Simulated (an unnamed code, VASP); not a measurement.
One calculation of AlGa2P3, two programs

```
Al Ga P
1.0
     2.32108   -5.16158    0.00000
     2.32108    5.16158    0.00000
     0.00000    0.00000    4.78556
Al Ga P
1 2 3
Direct
  0.50000 0.50000 0.00000
  0.00000 0.50000 0.50000
  0.50000 0.00000 0.50000
  0.10957 0.89043 0.00000
  0.89043 0.10957 0.00000
  0.00000 0.00000 0.50000
```

Alike in both runs: task single point; functional r2SCAN; dispersion rVV10; k mesh 8 × 8 × 6; occupations fermi-dirac, width 0.03 eV; no spin polarisation.

|  | VASP | unnamed code |
| --- | --- | --- |
| version | VASP 6.6.1 | unnamed code |
| potentials or method | VASP PAW PBE potentials, release 64 (Al, Ga_d, P) | plane waves, PAW |
| plane-wave cutoff (eV) | 520 | 500 |
| valence electrons in the cell | 44 | 44 |

```csv
,VASP,unnamed code,unnamed code less VASP
pressure (GPa),-0.1,0.0,+0.08
"traceless stress, the component that is largest in VASP (GPa)",0.99,0.87,-0.121
rms of the force components (eV/Å),0.017,0.003,-0.0144
```

VASP's potentials were made for PBE, not for r2SCAN. Atom by atom the forces differ by 0.020 eV/Å (rms over components).

Run times:

|  | VASP | unnamed code |
| --- | --- | --- |
| wall time | not given | 36 s |
| run on | 1 core | 2 threads |
| processor | Intel Xeon 8259CL | Arm Neoverse V1 |
| launch command | `mpirun -np 1 vasp_std > vasp.out` | `dft run input.yaml --threads 2 --pin off --max-ram 2211MiB --backend cpu --events-out ev --progress --plain --runs-dir out` |

Each time is that of a single run on a host shared with other jobs, which can slow it. A run may also have computed things that aren't shown. The unnamed code was a development build.
